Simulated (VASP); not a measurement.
Write the native input for VASP 6.6.1 that does the following.

- Task: single point
- Functional: PBE
- Potentials or basis: VASP PAW PBE potentials, release 64 (Ga_d, N)
- Cutoff: 520 eV
- k mesh: 10 × 10 × 4
- Occupations: gaussian, width 0.05 eV
- Spin: no spin polarisation
- Dipole correction: no
- Further INCAR settings: ALGO = Normal; EDIFF = 1e-06; NBANDS = 36

The structure of GaN lies in POSCAR:

```
GaN
1.0
    2.2742384928     -2.2742384928      0.0000000000
    2.2742384928      0.0000000000     -2.2742384928
    4.9273651184      4.3590329190      4.3590329190
Ga N
3 3
Direct
    0.9340513900     -0.0659486100      0.7917000000
    0.2951513900      0.2951513900      0.4583666667
    0.6562513900      0.6562513900      0.1250333333
    0.5937763900      0.5937763900      0.8750333333
    0.9548763900     -0.0451236100      0.5417000000
    0.3159763900      0.3159763900      0.2083666667
```

The input as run:

INCAR

```
  ALGO = Normal
  EDIFF = 1E-6
  ENCUT = 520
  GGA = PE
  ISIF = 2
  ISMEAR = 0
  LASPH = T
  LCHARG = F
  LREAL = F
  LWAVE = F
  NBANDS = 36
  NELM = 60
  PREC = Accurate
  SIGMA = 0.05
```

KPOINTS

```
k-points
0
Gamma
  10 10 4
```

Potentials or basis: VASP PAW PBE potentials, release 64 (Ga_d, N).

Launch:

```console
$ cat potpaw_PBE.64/Ga_d/POTCAR potpaw_PBE.64/N/POTCAR > POTCAR
$ mpirun -np 1 vasp_std > vasp.out
```

It gave:

- Pressure: -0.2 GPa
- Largest force: 0.786 eV/Å
- Band gap on the k mesh: 1.25 eV

Wall time 5.5 min on 1 thread of Intel Xeon 8259CL, on a shared host, peak memory 0.34 GiB.
